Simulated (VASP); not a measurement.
# Pt (Fm-3m) in VASP: a series of runs

The runs below take Pt through single point, with PBEsol.

Program: VASP 6.6.1. These are calculated values, not measurements. Logs are shortened: lines on timing, memory, paths and dates and some standing lists are left out, and cuts for length are marked.

## (1) The cell of the first run

Symmetry: Fm-3m, No. 225, cubic system. The conventional cell has a = 3.922 Å, b = 3.922 Å, c = 3.922 Å, α = 90.00°, β = 90.00°, γ = 90.00°. Within 3.7 Å of Pt (site symmetry m-3m) lie 12 Pt at 2.77 Å.

## (2) Single point, PBEsol

File INCAR:

```
ALGO     = Fast           # electronic algorithm
EDIFF    = 1E-7           # SCF threshold, eV
ENCUT    = 520            # plane-wave cutoff, eV
GGA      = PS             # functional
ISIF     = 2              # what is computed and relaxed
ISMEAR   = 0              # smearing method
LASPH    = T              # aspherical terms in the spheres
LCHARG   = T              # write CHGCAR
LELF     = T              # ELF
LREAL    = F              # projectors in reciprocal space
LVHAR    = T            
LWAVE    = F              # write WAVECAR
NBANDS   = 11             # bands
NELM     = 100            # most SCF steps
PREC     = Accurate       # precision mode
SIGMA    = 0.1            # smearing width, eV
```

File KPOINTS:

```
k-points
0
Gamma
  8 8 8
```

File POSCAR:

```
Pt
1.0
    0.0000000000      1.9609000000      1.9609000000
    1.9609000000      0.0000000000      1.9609000000
    1.9609000000      1.9609000000      0.0000000000
Pt
1
Direct
    0.0000000000      0.0000000000      0.0000000000
```

Potentials or basis: VASP PAW PBE potentials, release 64 (Pt).

Run with:

```
cat potpaw_PBE.64/Pt/POTCAR > POTCAR
mpirun -np 1 vasp_std > vasp.out
```

OUTCAR:

```text
EDIFF = 1E-7
   ENCUT = 520
   GGA = PS
   ISIF = 2
   ISMEAR = 0
   LASPH = T
   LREAL = F
   NELM = 100
   PREC = Accurate

 ion  position               nearest neighbor table
   1  0.000  0.000  0.000-

  LATTYP: Found a face centered cubic cell.
 ALAT       =     3.9218000000

  Lattice vectors:

 A1 = (   0.0000000000,   1.9609000000,   1.9609000000)
 A2 = (   1.9609000000,   0.0000000000,   1.9609000000)
 A3 = (   1.9609000000,   1.9609000000,   0.0000000000)

Analysis of symmetry for initial positions (statically):
=====================================================================
 Subroutine PRICEL returns:
 Original cell was already a primitive cell.

 Routine SETGRP: Setting up the symmetry group for a
 face centered cubic supercell.

 Subroutine GETGRP returns: Found 48 space group operations
 (whereof 48 operations were pure point group operations)
 out of a pool of 48 trial point group operations.

The static configuration has the point symmetry O_h .

Analysis of symmetry for dynamics (positions and initial velocities):
=====================================================================
 Subroutine PRICEL returns:
 Original cell was already a primitive cell.

 Routine SETGRP: Setting up the symmetry group for a
 face centered cubic supercell.

 Subroutine GETGRP returns: Found 48 space group operations
 (whereof 48 operations were pure point group operations)
 out of a pool of 48 trial point group operations.

The dynamic configuration has the point symmetry O_h .

 Subroutine INISYM returns: Found 48 space group operations
 (whereof 48 operations are pure point group operations),
 and found     1 'primitive' translations

----------------------------------------------------------------------------------------

                                     Primitive cell

  volume of cell :      15.0798

  direct lattice vectors                    reciprocal lattice vectors
     0.000000000  1.960900000  1.960900000    -0.254984956  0.254984956  0.254984956
     1.960900000  0.000000000  1.960900000     0.254984956 -0.254984956  0.254984956
     1.960900000  1.960900000  0.000000000     0.254984956  0.254984956 -0.254984956

  length of vectors
     2.773131374  2.773131374  2.773131374     0.441646899  0.441646899  0.441646899

  position of ions in fractional coordinates (direct lattice)
     0.000000000  0.000000000  0.000000000

  ion indices of the primitive-cell ions
   primitive index   ion index
                 1           1

[... 79 lines left out ...]
   POTIM  = 0.5000    time-step for ionic-motion
   TEBEG  =    0.0;   TEEND  =   0.0 temperature during run
   PSTRESS=    0.0 pullay stress
   NELECT =      10.0000    total number of electrons
   NUPDOWN=      -1.0000    fix difference up-down
   EMIN   =  10.00;   EMAX   =-10.00  energy-range for DOS
   EFERMI =   0.00;   METHOD = LEGACY
   ISMEAR =     0;   SIGMA  =   0.10  broadening in eV -4-tet -1-fermi 0-gaus
   EFERMI_NEDOS =   21; number of points for ismear=-14 and -15
   IALGO  =     68    algorithm
   IMIX   =      4    mixing-type and parameters
     AMIX     =   0.40;   BMIX     =  1.00
     AMIX_MAG =   1.60;   BMIX_MAG =  1.00
  volume/ion in A,a.u.               =      15.08       101.76
  Fermi-wavevector in a.u.,A,eV,Ry     =   1.427609  2.697791 27.729605  2.038068
  Thomas-Fermi vector in A             =   2.547760
   LORBIT       =      0    0 simple, 1 ext, 2 COOP (PROOUT), +10 PAW based schemes
   GGA     = PS    functional components
   LHFCALC =     F    Hartree Fock is set to
   AEXX    =    0.0000 exact exchange contribution
   IVDW    =     0    specifies the selected vdW correction
   LEPSILON=     F    determine dielectric tensor
   LRPA    =     F    only Hartree local field effects (RPA)
 non-spin polarized calculation
 RMM-DIIS sequential band-by-band and
 Gauss-broadening in eV      SIGMA  =   0.10
  energy-cutoff  :      520.00
  volume of cell :       15.08
 maximum number of plane-waves:       416
 NGX is ok and might be reduce to    24
   NGX = 11   NGY = 11   NGZ = 11

 number of electron      10.0000000 magnetization

 Free energy of the ion-electron system (eV)
  ---------------------------------------------------
  ext. energy  EPLUGINS =         0.00000000
  ---------------------------------------------------
  free energy    TOTEN  =        -6.95625692 eV

  energy without entropy =       -6.94738957  energy(sigma->0) =       -6.95182324

 E-fermi :  11.0305     XC(G=0): -13.6345

 val. band max:       10.8881331453   @ k =  -0.3750   0.3750   0.0000
 cond. band min:      11.0317440868   @ k =  -0.2500   0.1250   0.0000
 fundamental gap:      0.1436109415
 Fermi energy:        11.0305426199

 k-point     1 :       0.0000    0.0000    0.0000
  band No.  band energies     occupation
      1       0.8018      2.00000
      2       7.2650      2.00000
      3       7.2650      2.00000
      4       7.2650      2.00000
      5       9.4380      2.00000
      6       9.4380      2.00000
      7      25.7275      0.00000
      8      30.6826      0.00000
      9      30.6826      0.00000
     10      30.6826      0.00000
     11      35.9900      0.00000
[... 309 lines left out ...]
 k-point    24 :      -0.3750    0.2500    0.1250
  band No.  band energies     occupation
      1       4.9965      2.00000
      2       6.2392      2.00000
      3       7.5972      2.00000
      4       8.3749      2.00000
      5      10.8726      1.97452
      6      15.4716      0.00000
      7      16.5533      0.00000
      8      25.7702      0.00000
      9      26.1458      0.00000
     10      30.2280      0.00000
     11      37.2783      0.00000

 [... further k-points ...]

------------------------ aborting loop because EDIFF is reached ----------------------------------------

  FORCE on cell =-STRESS in cart. coord.  units (eV):
  Direction    XX          YY          ZZ          XY          YZ          ZX
  --------------------------------------------------------------------------------------
  -------------------------------------------------------------------------------------
  Total       -0.1712755     -0.1712755     -0.1712755     -0.0000000     -0.0000000     -0.0000000
  in kB      -18.1974070    -18.1974070    -18.1974070     -0.0000000     -0.0000000     -0.0000000
  external PRESSURE =     -18.1974070 kB  Pullay stress =       0.0000000 kB

 VOLUME and BASIS-vectors are now :
 -----------------------------------------------------------------------------
  energy-cutoff  :      520.00
  volume of cell :       15.08
      direct lattice vectors                 reciprocal lattice vectors
     0.000000000  1.960900000  1.960900000    -0.254984956  0.254984956  0.254984956
     1.960900000  0.000000000  1.960900000     0.254984956 -0.254984956  0.254984956
     1.960900000  1.960900000  0.000000000     0.254984956  0.254984956 -0.254984956

 POSITION                                       TOTAL-FORCE (eV/Angst)
 -----------------------------------------------------------------------------------
      0.00000      0.00000      0.00000         0.000000      0.000000      0.000000
 -----------------------------------------------------------------------------------
    total drift:                               -0.000000      0.000000      0.000000

  FREE ENERGIE OF THE ION-ELECTRON SYSTEM (eV)
  ---------------------------------------------------
  free  energy   TOTEN  =        -6.9562569179 eV

  energy  without entropy=       -6.9473895668  energy(sigma->0) =       -6.95182324
```

It took 15 s on 1 thread of Intel Xeon 8259CL, shared host; peak memory 0.14 GiB.

What came out:

```
Free energy            : -6.9563 eV
Pressure               : -1.8 GPa
Band gap on the k mesh : zero (bands 5 and 6 overlap by 2.22 eV)
```

Caveat: the PAW data sets were made with another functional, which shifts forces and pressure a little; spin-orbit coupling is left out, which moves the levels of the heavy elements.

## (3) Single point, PBEsol

This run uses another cell than the first one, of 15.04 Å³/atom.

File INCAR:

```
SYSTEM = Pt
ALGO = Normal
EDIFF = 1E-7
ENCUT = 520
GGA = PS
ISIF = 2
ISMEAR = 0
LASPH = .TRUE.
LCHARG = .FALSE.
LREAL = .FALSE.
LWAVE = .FALSE.
NBANDS = 11
NELM = 60
PREC = Accurate
SIGMA = 0.1
```

File KPOINTS:

```
k-points
0
G
  18 18 18
  0 0 0
```

File POSCAR:

```
Pt
1.0
    0.0000000000      1.9590400304      1.9590400304
    1.9590400304      0.0000000000      1.9590400304
    1.9590400304      1.9590400304      0.0000000000
Pt
1
Direct
    0.0000000000      0.0000000000      0.0000000000
```

Potentials or basis: VASP PAW PBE potentials, release 64 (Pt).

Run with:

```
cat potpaw_PBE.64/Pt/POTCAR > POTCAR
mpirun -np 1 vasp_std > vasp.out
```

Wall time 44 s (1 thread of Intel Xeon 8259CL, shared host); peak memory 0.16 GiB.

It converged, with:

* Free energy: -6.9655 eV
* Pressure: -0.4 GPa
* Band gap on the k mesh: zero (bands 5 and 6 overlap by 2.24 eV)

Levels at points of the mesh, in eV from the Fermi level:
```
           k point  band 3  band 4  band 5  band 6  band 7  band 8
(0.00, 0.00, 0.00)   -3.83   -3.83   -1.64   -1.64   14.61   19.59
(0.50, 0.00, 0.00)   -3.89   -0.56    0.04    0.04    5.82   14.17
(0.50, 0.50, 0.00)    0.02    0.49    0.49    1.70    8.86   11.34
```

Caveat: the PAW data sets were made with another functional, which shifts forces and pressure a little; spin-orbit coupling is left out, which moves the levels of the heavy elements.

The gap in the log of VASP goes by the Fermi energy; the results here count the filled bands.